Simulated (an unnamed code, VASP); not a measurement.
## BaTiO3 in VASP and in the unnamed code

Contents of INCAR:

```
ALGO = Normal
EDIFF = 1E-8
ENCUT = 1000
GGA = PE
GGA_COMPAT = False
ISIF = 2
ISMEAR = -1
LASPH = True
LCHARG = False
LEFG = True
LREAL = False
LWAVE = False
NBANDS = 28
NELM = 120
PREC = Accurate
SIGMA = 0.05
```

File KPOINTS:

```
k-points
0
Gamma
  8 8 8
```

The input POSCAR:

```
BaTiO3
1.0
    4.0073000000      0.0000000000      0.0000000000
    0.0000000000      4.0073000000      0.0000000000
    0.0000000000      0.0000000000      3.9271540000
Ba Ti O
1 1 3
Direct
    0.5000000000      0.5000000000      0.5000000000
    0.0000000000      0.0000000000      0.0000000000
    0.5000000000      0.0000000000      0.0000000000
    0.0000000000      0.5000000000      0.0000000000
    0.0000000000      0.0000000000      0.5000000000
```

Input for the unnamed code:

```yaml
crystal:
  lattice:
    - [4.0073, 0.0, 0.0]
    - [0.0, 4.0073, 0.0]
    - [0.0, 0.0, 3.927154]
  atoms:
    - { symbol: Ba, position: [0.5, 0.5, 0.5] }
    - { symbol: Ti, position: [0.0, 0.0, 0.0] }
    - { symbol: O, position: [0.5, 0.0, 0.0] }
    - { symbol: O, position: [0.0, 0.5, 0.0] }
    - { symbol: O, position: [0.0, 0.0, 0.5] }
kpoints:
  mp_grid: { grid: [8, 8, 8] }
scf:
  occupations: { method: fermi_dirac, width: 0.05 }
hamiltonian:
  xc: pbe
  pseudopotentials: { kind: paw }
output:
  forces: true
  stress: true
  eigenvalues: true
  efg: { contact_densities: true }
```

Change from the starting cell: zz strain of -2 %, PAW files.

Alike in both runs: task electric field gradients; functional PBE; k mesh 8 × 8 × 8; occupations fermi-dirac, width 0.05 eV; no spin polarisation.

```csv
,VASP,unnamed code
version,VASP 6.6.1,unnamed code
potentials or method,"VASP PAW PBE potentials, release 64 (Ba_sv, Ti_sv, O_h)","PAW with the unnamed code's default frozen-core files, scalar-relativistic"
plane-wave cutoff (eV),1000,420
valence electrons in the cell,40,40
```

The unnamed code gave:

```
size of Vzz on the site where it differs most (V/Å²) : 18.1
```

Q: Which values does VASP return?

A: Size of Vzz on the site where it differs most (V/Å²): 17.1.

Spin-orbit coupling is off throughout.

How long it took:

- unnamed code: 2.8 s of wall time on 2 threads of an Intel Xeon 6975P-C (Granite Rapids), started by `dft run input.yaml --threads 2 --pin off --max-ram 6144MiB --backend cpu --events-out ev --progress --plain --runs-dir out`.

Each time is that of a single run on a host shared with other jobs, which can slow it. A run may also have computed things that aren't shown. The unnamed code was a development build.
